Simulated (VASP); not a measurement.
CaB6: single point with PBE

CaB6:

```xyz
7
Lattice="4.6295 0.0000 0.0000 0.0000 4.6295 0.0000 0.0000 0.0000 4.6295" Properties=species:S:1:pos:R:3 pbc="T T T"
Ca    0.0000    0.0000    0.0000
B     3.8034    2.3147    0.0000
B     0.8261    2.3147    0.0000
B     0.0000    3.8034    2.3147
B     0.0000    0.8261    2.3147
B     2.3147    0.0000    3.8034
B     2.3147    0.0000    0.8261
```

The cell was generated, and may not be a known phase.

```json
{
  "Program": "VASP 6.6.1",
  "Task": "single point",
  "Functional": "PBE",
  "Potentials or basis": "VASP PAW PBE potentials, release 64 (Ca_sv, B)",
  "Cutoff": "500 eV",
  "k mesh": "4 × 4 × 4",
  "Occupations": "gaussian, width 0.2 eV",
  "Spin": "no spin polarisation"
}
```

```json
{"Pressure": "0.3 GPa", "Largest force": "0.035 eV/Å", "Band gap on the k mesh": "zero (bands 14 and 15 overlap by 1.06 eV)"}
```

Forces on the atoms (eV/Å):
```
Ca   0.000  0.000  0.000
B   -0.035  0.000  0.000
B    0.035  0.000  0.000
B    0.000 -0.035  0.000
B    0.000  0.035  0.000
B    0.000  0.000 -0.035
B    0.000  0.000  0.035
```

Levels at points of the mesh, in eV from the Fermi level:
| k point | band 10 | band 11 | band 12 | band 13 | band 14 | band 15 | band 16 | band 17 | band 18 | band 19 |
| --- | --- | --- | --- | --- | --- | --- | --- | --- | --- | --- |
| (0.00, 0.00, 0.00) | -3.10 | -1.41 | -0.27 | -0.27 | 0.23 | 0.23 | 0.23 | 1.12 | 1.12 | 1.12 |
| (0.50, 0.00, 0.00) | -2.22 | -2.21 | -2.13 | -2.04 | -1.56 | -0.65 | 1.54 | 1.65 | 2.32 | 2.76 |
| (0.50, 0.50, 0.00) | -2.48 | -2.45 | -1.94 | -1.89 | -0.34 | -0.24 | 1.83 | 1.93 | 2.21 | 2.66 |
| (0.50, 0.50, 0.50) | -4.96 | -3.68 | -0.40 | -0.02 | -0.02 | 1.53 | 1.53 | 1.53 | 2.66 | 2.66 |

Wall time 25 s on 1 thread of Intel Xeon 8259CL, with other jobs on the host, peak memory 0.21 GiB.
